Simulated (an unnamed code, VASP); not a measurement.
## One calculation of As3P2, two programs

```
P As
1.0
     4.71291    0.00000    0.00000
    -2.35645    4.08150    0.00000
     0.00000    0.00000    5.73905
P As
2 3
Cartesian
  0.0000 2.7210 1.1061
  2.3565 1.3605 4.6330
  0.0000 0.0000 0.0000
  0.0000 2.7210 4.4983
  2.3565 1.3605 1.2408
```

Alike in both runs: functional PBE; k mesh 12 × 12 × 8; occupations gaussian, width 0.1 eV; no spin polarisation.

The unnamed code relaxed the structure, and its values are those at the end. VASP's run is a single point on that final structure, the one shown.

```csv
,VASP,unnamed code
version,VASP 6.6.1,unnamed code
potentials or method,"VASP PAW PBE potentials, release 64 (P, As)","scalar-relativistic, plane waves, PAW"
plane-wave cutoff (eV),520,420
valence electrons in the cell,25,55
```

VASP gave:

- gap on the k mesh at the Fermi level (eV): none
- pressure (GPa): 0.1
- rms of the force components (eV/Å): 0.004

Problem. What did the unnamed code give for the same quantities?

Solution. gap on the k mesh at the Fermi level (eV): none; pressure (GPa): 0.0; rms of the force components (eV/Å): 0.003.

A gap of «none» marks a metal or a gap that the smearing closes. With one functional, cell and mesh, what is left measures potentials, basis and numerics. VASP's potentials hold 25 valence electrons a cell and the unnamed code's 55, so a difference there can come from the potentials and not from the codes.

Run times:

- unnamed code: 106 s of wall time on 1 thread of an Arm Neoverse N1, started by `dft run input.yaml --threads 1 --pin off --max-ram 2560MiB --backend cpu --events-out ev --progress --plain --runs-dir out`.

Each run was timed once on a host shared with other jobs, which can slow it. The unnamed code's time covers its whole relaxation, of 2 steps. The unnamed code was a development build.
